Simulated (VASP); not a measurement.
Runs of VASP 6.6.1 on Ge. Symmetry: Fd-3m, No. 227, cubic system. The conventional cell has a = 5.660 Å, b = 5.660 Å, c = 5.660 Å, α = 90.00°, β = 90.00°, γ = 90.00°. Within 3.2 Å of Ge (site symmetry -43m) lie 4 Ge at 2.45 Å. 

```tsv
cell	smearing	gap on the mesh (eV)	pressure (GPa)
relaxed to 20 GPa	methfessel-paxton 0.05 eV	0.61	20.0
relaxed to 40 GPa	methfessel-paxton 0.05 eV	0.41	40.0
relaxed	methfessel-paxton 0.05 eV	0.33	0.0
relaxed to 60 GPa	methfessel-paxton 0.0337 eV	(a)	59.9
```

Alike in all rows: task relaxation of cell and atoms; level r2SCAN; potentials or basis VASP PAW PBE potentials, release 64 (Ge_d); no spin polarisation; k mesh 6 × 6 × 6; cutoff (eV) 600.

Question: Estimate the missing entries.

Answer: (a) 0.23.

Caveats: the PAW data sets were made with another functional, which shifts forces and pressure a little; the cell is relaxed towards a set pressure, so the run minimises the enthalpy, not the energy (at least some runs).

A k mesh can miss the band edges, and the runs leave out spin-orbit coupling on Ge.

Timing: 4 timed runs behind this (r2SCAN cell relaxation; inputs of 2 atoms) took 1.8 to 10 min of wall time each, on one MPI rank of Intel Xeon 8481C. Launch command: `mpirun -np 1 vasp_std > vasp.out`. The hosts were shared with other jobs, which can slow a run.
